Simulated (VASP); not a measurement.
# CdTe (Imm2) in VASP: single point with HSE06

Aim: the single point of CdTe with HSE06.

Everything below comes from runs of VASP 6.6.1. Logs are shortened: lines on timing, memory, paths and dates and some standing lists are left out, and cuts for length are marked.

### 1 The cell of the first run

It takes space group Imm2 (No. 44, orthorhombic). Conventional cell: a = 4.615 Å, b = 4.662 Å, c = 6.560 Å, α = 90.00°, β = 90.00°, γ = 90.00°. Within 3.7 Å of Cd (site symmetry mm2) lie 4 Te at 2.84 Å. Within 3.7 Å of Te (site symmetry mm2) lie 4 Cd at 2.84 Å.

### 2 Single point, HSE06 (shear xy strain +1.0%)

Input file POSCAR:

```
CdTe
1.0
    0.0163997756      3.2799551159      3.2799551159
    3.2799551159      0.0163997756      3.2799551159
    3.2963548915      3.2963548915      0.0000000000
Cd Te
1 1
Direct
    0.0009837482      0.0009837482     -0.0009837482
    0.2490162518      0.2490162518      0.2509837482
```

Input file INCAR.step1:

```
SYSTEM = CdTe
PREC = Accurate
ENCUT = 520
EDIFF = 1E-5
ISMEAR = 0
SIGMA = 0.01
LREAL = .False.
LASPH = .True.
NELM = 80
ALGO = Normal
ISIF = 2
LWAVE = .True.
LCHARG = .False.
GGA = PE
NBANDS = 16
```

Input file INCAR.step2:

```
SYSTEM = CdTe
PREC = Accurate
ENCUT = 520
EDIFF = 1E-7
ISMEAR = 0
SIGMA = 0.01
LREAL = .False.
LASPH = .True.
NELM = 80
ALGO = Normal
ISIF = 2
LWAVE = .False.
LCHARG = .False.
GGA = PE
LHFCALC = .True.
HFSCREEN = 0.2079
PRECFOCK = Normal
ISTART = 1
NBANDS = 16
```

Input file KPOINTS:

```
regular mesh
0
Gamma
  4 4 4
  0 0 0
```

Potentials or basis: VASP PAW PBE potentials, release 64 (Cd, Te).

Started as:

```sh
cat potpaw_PBE.64/Cd/POTCAR potpaw_PBE.64/Te/POTCAR > POTCAR
cp INCAR.step1 INCAR
mpirun -np 1 vasp_std > vasp.out
cp INCAR.step2 INCAR
mpirun -np 1 vasp_std > vasp.out
```

OUTCAR:

```text
SYSTEM = CdTe
   PREC = Accurate
   ENCUT = 520
   EDIFF = 1E-7
   ISMEAR = 0
   LREAL = .False.
   LASPH = .True.
   NELM = 80
   ISIF = 2
   GGA = PE
   LHFCALC = .True.
   HFSCREEN = 0.2079
   PRECFOCK = Normal
   ISTART = 1

 ion  position               nearest neighbor table
   1  0.001  0.001  0.999-   2 2.84   2 2.84   2 2.84   2 2.84
   2  0.249  0.249  0.251-   1 2.84   1 2.84   1 2.84   1 2.84

  LATTYP: Found a body centered orthorhombic cell.
 ALAT       =     4.6153642238
 B/A-ratio  =     1.0100502513
 C/A-ratio  =     1.4213201632

  Lattice vectors:

 A1 = (   3.2799551159,   0.0163997756,  -3.2799551159)
 A2 = (  -3.2799551159,  -0.0163997756,  -3.2799551159)
 A3 = (   0.0163997756,   3.2799551159,   3.2799551159)

Analysis of symmetry for initial positions (statically):
=====================================================================
 Subroutine PRICEL returns:
 Original cell was already a primitive cell.

 Routine SETGRP: Setting up the symmetry group for a
 body centered orthorhombic supercell.

 Subroutine GETGRP returns: Found  4 space group operations
 (whereof  4 operations were pure point group operations)
 out of a pool of  8 trial point group operations.

The static configuration has the point symmetry C_2v.

Analysis of symmetry for dynamics (positions and initial velocities):
=====================================================================
 Subroutine PRICEL returns:
 Original cell was already a primitive cell.

 Routine SETGRP: Setting up the symmetry group for a
 body centered orthorhombic supercell.

 Subroutine GETGRP returns: Found  4 space group operations
 (whereof  4 operations were pure point group operations)
 out of a pool of  8 trial point group operations.

The dynamic configuration has the point symmetry C_2v.

 Subroutine INISYM returns: Found  4 space group operations
 (whereof  4 operations are pure point group operations),
 and found     1 'primitive' translations

----------------------------------------------------------------------------------------

                                     Primitive cell

  volume of cell :      70.5704

  direct lattice vectors                    reciprocal lattice vectors
     0.016399776  3.279955116  3.279955116    -0.153207146  0.153207146  0.152441110
     3.279955116  0.016399776  3.279955116     0.153207146 -0.153207146  0.152441110
     3.296354892  3.296354892  0.000000000     0.151682697  0.151682697 -0.152441110

  length of vectors
     4.638586000  4.638586000  4.661749794     0.264921029  0.264921029  0.263160737

  position of ions in fractional coordinates (direct lattice)
     0.000983748  0.000983748  0.999016252
     0.249016252  0.249016252  0.250983748

  ion indices of the primitive-cell ions
   primitive index   ion index
                 1           1
                 2           2

----------------------------------------------------------------------------------------

 KPOINTS: regular mesh

Automatic generation of k-mesh.
 Grid dimensions read from file:
 generate k-points for:    4    4    4

 Generating k-lattice:

  Cartesian coordinates                     Fractional coordinates (reciprocal lattice)
    -0.038301787  0.038301787  0.038110278     0.250000000 -0.000000000  0.000000000
     0.038301787 -0.038301787  0.038110278    -0.000000000  0.250000000  0.000000000
     0.037920674  0.037920674 -0.038110278     0.000000000  0.000000000  0.250000000

  Length of vectors
     0.066230257  0.066230257  0.065790184

  Shift w.r.t. Gamma in fractional coordinates (k-lattice)
     0.000000000  0.000000000  0.000000000

 Subroutine IBZKPT returns following result:
 ===========================================

 Found     18 irreducible k-points:

 Following reciprocal coordinates:
            Coordinates               Weight
  0.000000  0.000000  0.000000      1.000000
  0.250000  0.000000  0.000000      4.000000
  0.500000  0.000000  0.000000      2.000000
  0.250000  0.250000  0.000000      2.000000
  0.500000  0.250000  0.000000      4.000000
 -0.250000  0.250000  0.000000      2.000000
[... 10 lines left out ...]
  0.250000  0.250000  0.500000      2.000000
 -0.250000  0.250000  0.500000      2.000000
   k-points           NKPTS =     18   k-points in BZ     NKDIM =     64   number of bands    NBANDS=     16
   number of dos      NEDOS =    301   number of ions     NIONS =      2
   total plane-waves  NPLWV =  46656
   dimension x,y,z NGX =    36 NGY =   36 NGZ =   36
   dimension x,y,z NGXF=    72 NGYF=   72 NGZF=   72
   ions per type =               1   1
   NGX,Y,Z   is equivalent  to a cutoff of  12.90, 12.90, 12.84 a.u.
   NGXF,Y,Z  is equivalent  to a cutoff of  25.80, 25.80, 25.68 a.u.
 SYSTEM =  CdTe
   PREC   = accura    normal or accurate (medium, high low for compatibility)
   ISTART =      1    job   : 0-new  1-cont  2-samecut
   ICHARG =      0    charge: 1-file 2-atom 10-const
   ISPIN  =      1    spin polarized calculation?
   LNONCOLLINEAR =      F non collinear calculations
   LSORBIT =      F    spin-orbit coupling
   LASPH  =      T    aspherical Exc in radial PAW
   ENCUT  =  520.0 eV  38.22 Ry    6.18 a.u.   8.62  8.62  8.67*2*pi/ulx,y,z
   NELM   =     80;   NELMIN=  2; NELMDL=  0     # of ELM steps
   EDIFF  = 0.1E-06   stopping-criterion for ELM
   LREAL  =      F    real-space projection
   EDIFFG = 0.1E-05   stopping-criterion for IOM
   NSW    =      0    number of steps for IOM
   IBRION =     -1    ionic relax: 0-MD 1-quasi-New 2-CG
   NFREE  =      0    steps in history (QN), initial steepest desc. (CG)
   ISIF   =      2    stress and relaxation
   ISYM   =      3    0-nonsym 1-usesym 2-fastsym
   POTIM  = 0.5000    time-step for ionic-motion
   TEBEG  =    0.0;   TEEND  =   0.0 temperature during run
   PSTRESS=    0.0 pullay stress
   NELECT =      18.0000    total number of electrons
   NUPDOWN=      -1.0000    fix difference up-down
   EMIN   =  10.00;   EMAX   =-10.00  energy-range for DOS
   EFERMI =   0.00;   METHOD = LEGACY
   ISMEAR =     0;   SIGMA  =   0.01  broadening in eV -4-tet -1-fermi 0-gaus
   EFERMI_NEDOS =   21; number of points for ismear=-14 and -15
   IALGO  =     38    algorithm
   IMIX   =      1    mixing-type and parameters
     AMIX     =   0.40;   BMIX     =  1.00
     AMIX_MAG =   1.60;   BMIX_MAG =  1.00
  volume/ion in A,a.u.               =      35.29       238.12
  Fermi-wavevector in a.u.,A,eV,Ry     =   1.038225  1.961960 14.665865  1.077911
  Thomas-Fermi vector in A             =   2.172699
   LORBIT       =      0    0 simple, 1 ext, 2 COOP (PROOUT), +10 PAW based schemes
   GGA     = PE    functional components
   LHFCALC =     T    Hartree Fock is set to
   PRECFOCK=normal    Normal, Fast or Accurate (Low or Medium for compatibility)
   ENCUT4O =  -1.0   cutoff for four orbital integrals eV
   NKREDX  =     1    reduce k-point grid by
   NKREDY  =     1    reduce k-point grid by
   NKREDZ  =     1    reduce k-point grid by
   AEXX    =    0.2500 exact exchange contribution
   HFSCREEN=    0.2079 screening length (either q_TF or 0.3 A-1)
   HFSCREENC=   0.2079 screening length for correlation (either q_TF or 0.3 A-1)
   ENCUTFOCK=  -1.0 apply spherical cutoff to Coloumb kernel
   IVDW    =     0    specifies the selected vdW correction
   LEPSILON=     F    determine dielectric tensor
   LRPA    =     F    only Hartree local field effects (RPA)
 non-spin polarized calculation
 Gauss-broadening in eV      SIGMA  =   0.01
  energy-cutoff  :      520.00
  volume of cell :       70.57
 maximum number of plane-waves:      1917
 NGX is ok and might be reduce to    36
  NGX = 28; NGY = 28; NGZ = 28

 number of electron      18.0000005 magnetization

 Free energy of the ion-electron system (eV)
  ---------------------------------------------------
  ext. energy  EPLUGINS =         0.00000000
  ---------------------------------------------------
  free energy    TOTEN  =        -5.99374171 eV

  energy without entropy =       -5.99374171  energy(sigma->0) =       -5.99374171

 E-fermi :   1.5977     XC(G=0):  -7.0329

 val. band max:        1.5556804066   @ k =   0.0000   0.0000   0.0000
 cond. band min:       2.9723493535   @ k =   0.0000   0.0000   0.0000
 fundamental gap:      1.4166689469
 Fermi energy:         1.5976636589

 k-point     1 :       0.0000    0.0000    0.0000
  band No.  band energies     occupation
      1     -10.3853      2.00000
      2      -7.9650      2.00000
      3      -7.9647      2.00000
      4      -7.9642      2.00000
      5      -7.7277      2.00000
      6      -7.7276      2.00000
[... 8 lines left out ...]
     15      11.7940      0.00000
     16      11.7956      0.00000

 k-point     2 :       0.2500    0.0000    0.0000
  band No.  band energies     occupation
      1     -10.2006      2.00000
      2      -7.9331      2.00000
      3      -7.9330      2.00000
      4      -7.7332      2.00000
      5      -7.7284      2.00000
      6      -7.7275      2.00000
[... 8 lines left out ...]
     15      10.8265      0.00000
     16      10.8935      0.00000

 k-point     3 :       0.5000    0.0000    0.0000
  band No.  band energies     occupation
      1     -10.0332      2.00000
      2      -7.9084      2.00000
      3      -7.9075      2.00000
      4      -7.7215      2.00000
      5      -7.7199      2.00000
      6      -7.3010      2.00000
[... 8 lines left out ...]
     15      12.7953      0.00000
     16      12.9100      0.00000

 k-point     4 :       0.2500    0.2500    0.0000
  band No.  band energies     occupation
      1     -10.1442      2.00000
      2      -7.8978      2.00000
      3      -7.8966      2.00000
      4      -7.7906      2.00000
      5      -7.7147      2.00000
      6      -7.6587      2.00000
[... 8 lines left out ...]
     15      12.3613      0.00000
     16      13.1865      0.00000
[... 210 lines left out ...]
 k-point    16 :       0.5000    0.0000    0.5000
  band No.  band energies     occupation
      1      -9.9362      2.00000
      2      -7.8234      2.00000
      3      -7.8233      2.00000
      4      -7.8084      2.00000
      5      -7.7018      2.00000
      6      -7.1351      2.00000
[... 8 lines left out ...]
     15      13.3478      0.00000
     16      14.0282      0.00000

 k-point    17 :       0.2500    0.2500    0.5000
  band No.  band energies     occupation
      1     -10.0379      2.00000
      2      -7.8958      2.00000
      3      -7.8902      2.00000
      4      -7.7335      2.00000
      5      -7.7333      2.00000
      6      -7.3818      2.00000
[... 8 lines left out ...]
     15      11.9616      0.00000
     16      13.6014      0.00000

 k-point    18 :      -0.2500    0.2500    0.5000
  band No.  band energies     occupation
      1      -9.9383      2.00000
      2      -7.8587      2.00000
      3      -7.8472      2.00000
      4      -7.7544      2.00000
      5      -7.7260      2.00000
      6      -7.0659      2.00000
[... 8 lines left out ...]
     15      13.5987      0.00000
     16      13.7837      0.00000

------------------------ aborting loop because EDIFF is reached ----------------------------------------

  FORCE on cell =-STRESS in cart. coord.  units (eV):
  Direction    XX          YY          ZZ          XY          YZ          ZX
  --------------------------------------------------------------------------------------
  -------------------------------------------------------------------------------------
  Total        0.1082115      0.1082115      0.1075394     -0.0882339      0.0000000      0.0000000
  in kB        2.4567509      2.4567509      2.4414918     -2.0031961      0.0000000      0.0000000
  external PRESSURE =       2.4516645 kB  Pullay stress =       0.0000000 kB

 VOLUME and BASIS-vectors are now :
 -----------------------------------------------------------------------------
  energy-cutoff  :      520.00
  volume of cell :       70.57
      direct lattice vectors                 reciprocal lattice vectors
     0.016399776  3.279955116  3.279955116    -0.153207146  0.153207146  0.152441110
     3.279955116  0.016399776  3.279955116     0.153207146 -0.153207146  0.152441110
     3.296354892  3.296354892  0.000000000     0.151682697  0.151682697 -0.152441110

 POSITION                                       TOTAL-FORCE (eV/Angst)
 -----------------------------------------------------------------------------------
      3.29635      3.29635      0.00645        -0.000000     -0.000000     -0.001987
      1.64818      1.64818      1.63352         0.000000      0.000000      0.001987
 -----------------------------------------------------------------------------------
    total drift:                               -0.000000     -0.000000     -0.000468

  FREE ENERGIE OF THE ION-ELECTRON SYSTEM (eV)
  ---------------------------------------------------
  free  energy   TOTEN  =        -5.9937417104 eV

  energy  without entropy=       -5.9937417104  energy(sigma->0) =       -5.99374171
```

Wall time 49 min (1 thread of Oxide Virtual Turin-like, shared host); peak memory 0.3 GiB.

Results:

```
Free energy            : -5.9937 eV
Pressure               : 0.2 GPa
Band gap on the k mesh : 1.42 eV
```

Stress tensor (GPa, compression positive):
```
 0.25 -0.20  0.00
-0.20  0.25  0.00
 0.00  0.00  0.24
```

Caveat: the cell differs from its parent crystal (shear xy strain +1.0%); the PAW data sets were made with another functional, which shifts forces and pressure a little; spin-orbit coupling is left out, which moves the levels of the heavy elements.
